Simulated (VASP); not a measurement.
# Zn2Ga2O3 (I4/mmm) in VASP: single point with PBE

Aim: the single point of Zn2Ga2O3 with PBE.

All numbers are computed with VASP 6.6.1; they aren't measurements. Logs are shortened: lines on timing, memory, paths and dates and some standing lists are left out, and cuts for length are marked.

**1. The cell of the first run**

The structure is tetragonal, space group I4/mmm (No. 139). Conventional cell: a = 7.252 Å, b = 7.252 Å, c = 6.995 Å, α = 90.00°, β = 90.00°, γ = 90.00°. Zn (site symmetry -4m2) has 2 O at 1.75 Å within 2.3 Å. Ga (site symmetry 4mm) has 1 O at 1.80 Å within 2.4 Å. Within 2.3 Å of O (site symmetry mmm) lie 2 Zn at 1.75 Å. O (site symmetry 4/mmm) has 2 Ga at 1.80 Å within 2.4 Å.

The cell was generated, and may not be a known phase.

**2. Single point, PBE**

INCAR reads:

```
SYSTEM = Zn2Ga2O3
PREC = Accurate
ENCUT = 600
EDIFF = 1E-6
ISMEAR = 0
SIGMA = 0.15
LREAL = .FALSE.
LASPH = .TRUE.
NELM = 120
ALGO = Normal
ISIF = 2
LWAVE = .FALSE.
LCHARG = .FALSE.
GGA = PE
NBANDS = 43
GGA_COMPAT = .FALSE.
```

KPOINTS reads:

```
Automatic mesh
0
G
  3 3 3
  0 0 0
```

POSCAR reads:

```
Zn2Ga2O3
1.0
   -3.6261778119      3.6261778119      3.4975293033
    3.6261778119     -3.6261778119      3.4975293033
    3.6261778119      3.6261778119     -3.4975293033
Zn Ga O
2 2 3
Direct
    0.7500000000      0.2500000000      0.5000000000
    0.2500000000      0.7500000000      0.5000000000
    0.2579105075      0.2579105075      0.0000000000
    0.7420894925      0.7420894925      0.0000000000
    0.5000000000      0.0000000000      0.5000000000
    0.0000000000      0.5000000000      0.5000000000
    0.0000000000      0.0000000000      0.0000000000
```

Potentials or basis: VASP PAW PBE potentials, release 64 (Zn, Ga_d, O).

On the command line:

```sh
cat potpaw_PBE.64/Zn/POTCAR potpaw_PBE.64/Ga_d/POTCAR potpaw_PBE.64/O/POTCAR > POTCAR
mpirun -np 1 vasp_std > vasp.out
```

OUTCAR:

```text
SYSTEM = Zn2Ga2O3
   PREC = Accurate
   ENCUT = 600
   EDIFF = 1E-6
   ISMEAR = 0
   LREAL = .FALSE.
   LASPH = .TRUE.
   NELM = 120
   ISIF = 2
   GGA = PE

 ion  position               nearest neighbor table
   1  0.750  0.250  0.500-   5 1.75   6 1.75
   2  0.250  0.750  0.500-   5 1.75   6 1.75
   3  0.258  0.258  0.000-   7 1.80
   4  0.742  0.742  0.000-   7 1.80
   5  0.500  0.000  0.500-   1 1.75   2 1.75
   6  0.000  0.500  0.500-   1 1.75   2 1.75
   7  0.000  0.000  0.000-   3 1.80   4 1.80

  LATTYP: Found a body centered tetragonal cell.
 ALAT       =     7.2523556238
 C/A-ratio  =     0.9645222834

  Lattice vectors:

 A1 = (  -3.6261778119,   3.6261778119,   3.4975293033)
 A2 = (   3.6261778119,  -3.6261778119,   3.4975293033)
 A3 = (   3.6261778119,   3.6261778119,  -3.4975293033)

Analysis of symmetry for initial positions (statically):
=====================================================================
 Subroutine PRICEL returns:
 Original cell was already a primitive cell.

 Routine SETGRP: Setting up the symmetry group for a
 body centered tetragonal supercell.

 Subroutine GETGRP returns: Found 16 space group operations
 (whereof 16 operations were pure point group operations)
 out of a pool of 16 trial point group operations.

The static configuration has the point symmetry D_4h.

Analysis of symmetry for dynamics (positions and initial velocities):
=====================================================================
 Subroutine PRICEL returns:
 Original cell was already a primitive cell.

 Routine SETGRP: Setting up the symmetry group for a
 body centered tetragonal supercell.

 Subroutine GETGRP returns: Found 16 space group operations
 (whereof 16 operations were pure point group operations)
 out of a pool of 16 trial point group operations.

The dynamic configuration has the point symmetry D_4h.

 Subroutine INISYM returns: Found 16 space group operations
 (whereof 16 operations are pure point group operations),
 and found     1 'primitive' translations

----------------------------------------------------------------------------------------

                                     Primitive cell

  volume of cell :     183.9584

  direct lattice vectors                    reciprocal lattice vectors
    -3.626177812  3.626177812  3.497529303     0.000000000  0.137886233  0.142958059
     3.626177812 -3.626177812  3.497529303     0.137886233  0.000000000  0.142958059
     3.626177812  3.626177812 -3.497529303     0.137886233  0.137886233  0.000000000
[... 81 lines left out ...]
   ISIF   =      2    stress and relaxation
   ISYM   =      2    0-nonsym 1-usesym 2-fastsym
   POTIM  = 0.5000    time-step for ionic-motion
   TEBEG  =    0.0;   TEEND  =   0.0 temperature during run
   PSTRESS=    0.0 pullay stress
   NELECT =      68.0000    total number of electrons
   NUPDOWN=      -1.0000    fix difference up-down
   EMIN   =  10.00;   EMAX   =-10.00  energy-range for DOS
   EFERMI =   0.00;   METHOD = LEGACY
   ISMEAR =     0;   SIGMA  =   0.15  broadening in eV -4-tet -1-fermi 0-gaus
   EFERMI_NEDOS =   21; number of points for ismear=-14 and -15
   IALGO  =     38    algorithm
   IMIX   =      4    mixing-type and parameters
     AMIX     =   0.40;   BMIX     =  1.00
     AMIX_MAG =   1.60;   BMIX_MAG =  1.00
  volume/ion in A,a.u.               =      26.28       177.34
  Fermi-wavevector in a.u.,A,eV,Ry     =   1.174910  2.220258 18.781668  1.380414
  Thomas-Fermi vector in A             =   2.311299
   LORBIT       =      0    0 simple, 1 ext, 2 COOP (PROOUT), +10 PAW based schemes
   GGA     = PE    functional components
   LHFCALC =     F    Hartree Fock is set to
   AEXX    =    0.0000 exact exchange contribution
   IVDW    =     0    specifies the selected vdW correction
   LEPSILON=     F    determine dielectric tensor
   LRPA    =     F    only Hartree local field effects (RPA)
 non-spin polarized calculation
 Gauss-broadening in eV      SIGMA  =   0.15
  energy-cutoff  :      600.00
  volume of cell :      183.96
 maximum number of plane-waves:      6153
 NGX is ok and might be reduce to    50

 number of electron      68.0000007 magnetization

 Free energy of the ion-electron system (eV)
  ---------------------------------------------------
  ext. energy  EPLUGINS =         0.00000000
  ---------------------------------------------------
  free energy    TOTEN  =       -26.72150263 eV

  energy without entropy =      -26.72134260  energy(sigma->0) =      -26.72142261

 E-fermi :  -0.0516     XC(G=0):  -7.4121

 val. band max:       -0.3415366887   @ k =   0.0000   0.0000   0.0000
 cond. band min:       0.2836534862   @ k =  -0.3333   0.3333   0.0000
 fundamental gap:      0.6251901750
 Fermi energy:        -0.0516144696

 k-point     1 :       0.0000    0.0000    0.0000
  band No.  band energies     occupation
      1     -18.8040      2.00000
      2     -18.6783      2.00000
      3     -18.0915      2.00000
      4     -14.6136      2.00000
      5     -14.5773      2.00000
      6     -14.5760      2.00000
[... 265 lines left out ...]
     42       6.0305      0.00000
     43       6.8130      0.00000

------------------------ aborting loop because EDIFF is reached ----------------------------------------

  FORCE on cell =-STRESS in cart. coord.  units (eV):
  Direction    XX          YY          ZZ          XY          YZ          ZX
  --------------------------------------------------------------------------------------
  -------------------------------------------------------------------------------------
  Total        0.2053957      0.2053957      1.3443959      0.0000000      0.0000000      0.0000000
  in kB        1.7888850      1.7888850     11.7089570      0.0000000      0.0000000      0.0000000
  external PRESSURE =       5.0955756 kB  Pullay stress =       0.0000000 kB

 VOLUME and BASIS-vectors are now :
 -----------------------------------------------------------------------------
  energy-cutoff  :      600.00
  volume of cell :      183.96
      direct lattice vectors                 reciprocal lattice vectors
    -3.626177812  3.626177812  3.497529303     0.000000000  0.137886233  0.142958059
     3.626177812 -3.626177812  3.497529303     0.137886233  0.000000000  0.142958059
     3.626177812  3.626177812 -3.497529303     0.137886233  0.137886233  0.000000000

 POSITION                                       TOTAL-FORCE (eV/Angst)
 -----------------------------------------------------------------------------------
      0.00000      3.62618      1.74876         0.000000      0.000000      0.000000
      3.62618      0.00000      1.74876         0.000000      0.000000      0.000000
      0.00000      0.00000      1.80410        -0.000000     -0.000000      0.049389
      0.00000      0.00000      5.19096        -0.000000     -0.000000     -0.049389
      0.00000      3.62618      0.00000         0.000000      0.000000      0.000000
      3.62618      0.00000      0.00000         0.000000      0.000000      0.000000
      0.00000      0.00000      0.00000         0.000000      0.000000      0.000000
 -----------------------------------------------------------------------------------
    total drift:                               -0.000000      0.000000      0.000000

  FREE ENERGIE OF THE ION-ELECTRON SYSTEM (eV)
  ---------------------------------------------------
  free  energy   TOTEN  =       -26.7215026291 eV

  energy  without entropy=      -26.7213425957  energy(sigma->0) =      -26.72142261
```

OSZICAR:

```text
N       E                     dE             d eps       ncg     rms          rms(c)
DAV:   1     0.677636338383E+03    0.67764E+03   -0.34309E+04   532   0.222E+03
DAV:   2     0.103660287010E+03   -0.57398E+03   -0.54035E+03   556   0.573E+02
DAV:   3    -0.255170275859E+02   -0.12918E+03   -0.12627E+03   637   0.205E+02
DAV:   4    -0.351381497326E+02   -0.96211E+01   -0.95742E+01   602   0.593E+01
DAV:   5    -0.353918019444E+02   -0.25365E+00   -0.25308E+00   661   0.872E+00    0.211E+01
DAV:   6    -0.266083958852E+02    0.87834E+01   -0.32912E+01   841   0.743E+01    0.101E+01
DAV:   7    -0.269088185754E+02   -0.30042E+00   -0.72970E+00   574   0.155E+01    0.650E+00
DAV:   8    -0.267990347757E+02    0.10978E+00   -0.14465E+00   669   0.658E+00    0.333E+00
DAV:   9    -0.267302340789E+02    0.68801E-01   -0.17023E-01   636   0.354E+00    0.121E+00
DAV:  10    -0.267192132264E+02    0.11021E-01   -0.14656E-01   628   0.185E+00    0.268E-01
DAV:  11    -0.267211618026E+02   -0.19486E-02   -0.11802E-02   644   0.781E-01    0.114E-01
DAV:  12    -0.267214410503E+02   -0.27925E-03   -0.14816E-03   596   0.282E-01    0.700E-02
DAV:  13    -0.267214800784E+02   -0.39028E-04   -0.38460E-04   633   0.101E-01    0.255E-02
DAV:  14    -0.267215209480E+02   -0.40870E-04   -0.17143E-04   742   0.895E-02    0.332E-02
DAV:  15    -0.267215028767E+02    0.18071E-04   -0.96988E-05   866   0.827E-02    0.917E-03
DAV:  16    -0.267215031844E+02   -0.30778E-06   -0.11249E-05   545   0.174E-02    0.776E-03
DAV:  17    -0.267215026291E+02    0.55532E-06   -0.40566E-06   573   0.106E-02
   1 F= -.26721503E+02 E0= -.26721423E+02  d E =-.160033E-03
```

It took 2.5 min on 1 thread of Intel Xeon (Emerald Rapids), shared host; peak memory 0.37 GiB.

Results:

- Free energy: -26.7215 eV
- Pressure: 0.5 GPa
- Largest force: 0.049 eV/Å
- Band gap on the k mesh: 0.63 eV (least direct gap 0.92 eV)

Forces in eV/Å, atoms in the order of the input:
```
Zn   0.000  0.000  0.000
Zn   0.000  0.000  0.000
Ga   0.000  0.000  0.049
Ga   0.000  0.000 -0.049
O    0.000  0.000  0.000
O    0.000  0.000  0.000
O    0.000  0.000  0.000
```

Stress tensor (GPa, compression positive):
```
0.18 0.00 0.00
0.00 0.18 0.00
0.00 0.00 1.17
```

Levels at points of the mesh, in eV from the valence-band top:
| k point | band 31 | band 32 | band 33 | band 34 | band 35 | band 36 | band 37 | band 38 |
| --- | --- | --- | --- | --- | --- | --- | --- | --- |
| (0.00, 0.00, 0.00) | -2.46 | -1.51 | -1.51 | 0.00 | 1.33 | 1.33 | 1.52 | 2.99 |

A k mesh can miss the band edges.
